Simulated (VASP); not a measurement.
Wanted: the native input for a VASP 6.6.1 run.

| Quantity | Value |
| --- | --- |
| Task | single point |
| Functional | PBEsol |
| Potentials or basis | VASP PAW PBE potentials, release 64 (Al, N) |
| Cutoff | 600 eV |
| k mesh | 8 × 8 × 4 |
| Occupations | gaussian, width 0.02 eV |
| Spin | no spin polarisation |
| Dipole correction | no |
| Further INCAR settings | ALGO = Normal; EDIFF = 1e-06; NBANDS = 16 |

The structure of AlN lies in POSCAR:

```
AlN
1.0
    3.1447209502      0.0000000000      0.0000000000
   -1.5723604751      2.6880362200      0.0000000000
    0.0000000000      0.0000000000      4.9718005135
Al N
2 2
Direct
    0.3329453379      0.6658906757     -0.0005265428
    0.6670546621      0.3341093243      0.4994734572
    0.3320441385      0.6640882771      0.3825265428
    0.6679558615      0.3359117229      0.8825265428
```

This cell differs from its parent crystal: strained cell.

One way to write it, as run:

INCAR

```
PREC = Accurate
ENCUT = 600
EDIFF = 1E-6
ISMEAR = 0
SIGMA = 0.02
LREAL = F
LASPH = T
NELM = 120
ALGO = Normal
ISIF = 2
LWAVE = F
LCHARG = F
GGA = PS
NBANDS = 16
GGA_COMPAT = F
```

KPOINTS

```
regular mesh
0
Gamma
  8 8 4
```

Potentials or basis: VASP PAW PBE potentials, release 64 (Al, N).

The run is started by

```console
$ cat potpaw_PBE.64/Al/POTCAR potpaw_PBE.64/N/POTCAR > POTCAR
$ mpirun -np 1 vasp_std > vasp.out
```

It gave:

```yaml
Pressure: -1.2 GPa
Band_gap_on_the_k_mesh: 4.04 eV
```

Caveat: the cell differs from its parent crystal (strained cell); the PAW data sets were made with another functional, which shifts forces and pressure a little.

Wall time 84 s on 1 thread of Intel Xeon 8259CL, on a shared host, peak memory 0.2 GiB.
